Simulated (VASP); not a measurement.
# O (R-3m) in VASP: notebook, part 3 of 3

VASP 6.6.1. Earlier steps stand in the parts before.

## 5. Electric field gradients, PBEsol (zz strain of +1 %)

The input, INCAR:

```
SYSTEM = O
ALGO = Normal ; EDIFF = 1E-8
ENCUT = 520 ; GGA = PS
GGA_COMPAT = .FALSE. ; ISIF = 2
ISMEAR = -1 ; LASPH = .TRUE.
LCHARG = .FALSE. ; LEFG = .TRUE.
LREAL = .FALSE. ; LWAVE = .FALSE.
NBANDS = 13 ; NELM = 120
PREC = Accurate ; SIGMA = 0.02
```

The input, KPOINTS:

```
k-points
0
G
  10 10 10
  0 0 0
```

The input, POSCAR:

```
O
1.0
    1.4233490221      0.8217709410      3.4423830000
   -1.4233490221      0.8217709410      3.4423830000
    0.0000000000     -1.6435418821      3.4423830000
O
2
Direct
    0.0577000000      0.0577000000      0.0577000000
    0.9423000000      0.9423000000      0.9423000000
```

Potentials or basis: VASP PAW PBE potentials, release 64 (O).

On the command line:

```console
$ cat potpaw_PBE.64/O/POTCAR > POTCAR
$ mpirun -np 1 vasp_std > vasp.out
```

OUTCAR:

```text
SYSTEM = O
   EDIFF = 1E-8
   ENCUT = 520
   GGA = PS
   ISIF = 2
   ISMEAR = -1
   LASPH = .TRUE.
   LREAL = .FALSE.
   NELM = 120
   PREC = Accurate

 ion  position               nearest neighbor table
   1  0.058  0.058  0.058-   2 1.19
   2  0.942  0.942  0.942-   1 1.19

  LATTYP: Found a trigonal (rhomboedric) cell.
 ALAT       =     3.8146075338
 COS(alpha) =     0.7215462404

  Lattice vectors:

 A1 = (   1.4233490221,   0.8217709410,   3.4423830000)
 A2 = (  -1.4233490221,   0.8217709410,   3.4423830000)
 A3 = (   0.0000000000,  -1.6435418821,   3.4423830000)

Analysis of symmetry for initial positions (statically):
=====================================================================
 Subroutine PRICEL returns:
 Original cell was already a primitive cell.

 Routine SETGRP: Setting up the symmetry group for a
 trigonal (rhombohedral) supercell.

[... 571 lines left out ...]
  volume of cell :       24.16
      direct lattice vectors                 reciprocal lattice vectors
     1.423349022  0.821770941  3.442383000     0.351284184  0.202814018  0.096832146
    -1.423349022  0.821770941  3.442383000    -0.351284184  0.202814018  0.096832146
     0.000000000 -1.643541882  3.442383000     0.000000000 -0.405628037  0.096832146

 POSITION                                       TOTAL-FORCE (eV/Angst)
 -----------------------------------------------------------------------------------
      0.00000     -0.00000      0.59588         0.000000     -0.000000      2.770867
      0.00000     -0.00000      9.73127         0.000000      0.000000     -2.770867
 -----------------------------------------------------------------------------------
    total drift:                                0.000000     -0.000000      0.000000

  FREE ENERGIE OF THE ION-ELECTRON SYSTEM (eV)
  ---------------------------------------------------
  free  energy   TOTEN  =        -9.8805434972 eV

  energy  without entropy=       -9.8786111419  energy(sigma->0) =       -9.87957732

 Electric field gradients (V/A^2)
---------------------------------------------------------------------
 ion       V_xx      V_yy      V_zz      V_xy      V_xz      V_yz
---------------------------------------------------------------------
   1     -59.666   -59.666   119.333    -0.000     0.000     0.000
   2     -59.666   -59.666   119.333     0.000    -0.000     0.000
---------------------------------------------------------------------

 Electric field gradients after diagonalization (V/A^2)
 (convention: |V_zz| > |V_xx| > |V_yy|)
----------------------------------------------------------------------
 ion       V_xx      V_yy      V_zz     asymmetry (V_yy - V_xx)/ V_zz
----------------------------------------------------------------------
   1     -59.666   -59.666   119.333       0.000
   2     -59.666   -59.666   119.333       0.000
----------------------------------------------------------------------

           NMR quadrupolar parameters

 Cq : quadrupolar parameter    Cq=e*Q*V_zz/h
 eta: asymmetry parameters     (V_yy - V_xx)/ V_zz
 Q  : nuclear electric quadrupole moment in mb (millibarn)
----------------------------------------------------------------------
 ion       Cq(MHz)       eta       Q (mb)
----------------------------------------------------------------------
   1       0.289       0.000       1.000
   2       0.289       0.000       1.000
----------------------------------------------------------------------
```

Run time: 30 s. Hardware: 1 thread of Intel Xeon 8481C, shared host; peak memory 0.16 GiB.

What came out:

```
Free energy                             : -9.8805 eV
Pressure                                : 2.7 GPa
Largest force                           : 2.771 eV/Å
Band gap on the k mesh                  : zero (bands 6 and 7 overlap by 1.31 eV)
Largest electric field gradient by atom : O +119.3 V/Å²
```

Forces in eV/Å, atoms in the order of the input:
```
O    0.000  0.000  2.771
O    0.000  0.000 -2.771
```

Electric field gradients, principal values (V/Å²):
| atom | least | middle | greatest (by size) |
| --- | --- | --- | --- |
| 1 O | -59.666 | -59.666 | 119.333 |
| 2 O | -59.666 | -59.666 | 119.333 |

Caveat: the cell differs from its parent crystal (zz strain of +1 %); the standard files for N, O and F lose accuracy on very short bonds; spin is off for a triplet molecule; the stress differs along the axes, from -9 to 26 GPa; this functional lacks dispersion, which holds the molecules together, so the pressure and a relaxed volume are unreliable; without QUAD_EFG the Cq values of the log hold for a quadrupole moment of 1 mb, not for the nuclei; the PAW data sets were made with another functional, which shifts forces and pressure a little.

## 6. The runs side by side

| cell | gap on the mesh (eV) | pressure (GPa) | largest force (eV/Å) |
| --- | --- | --- | --- |
| a = 3.791 Å, angles 44.6°, 2 atoms | none | 5.7 | 3.95 |
| a = 3.707 Å, angles 44.2°, 2 atoms | none | 14.3 | 6.60 |
| a = 3.845 Å, angles 43.4°, 2 atoms | none | -0.3 | 1.70 |
| a = 3.815 Å, angles 43.8°, 2 atoms | none | 2.7 | 2.77 |

Alike in all rows: task electric field gradients; level PBEsol; potentials or basis VASP PAW PBE potentials, release 64 (O); no spin polarisation; k mesh 10 × 10 × 10; cutoff (eV) 520; smearing fermi-dirac 0.02 eV.

Caveats: the standard files for N, O and F lose accuracy on very short bonds; spin is off for a triplet molecule; this functional lacks dispersion, which holds the molecules together, so the pressure and a relaxed volume are unreliable; the PAW data sets were made with another functional, which shifts forces and pressure a little; the stress differs along the axes, from -9 to 35 GPa (at least some runs); the stress differs along the axes, from -9 to 61 GPa (at least some runs); the stress differs along the axes, from -9 to 17 GPa (at least some runs).

Absolute energies hang on the potentials; compare differences alone.
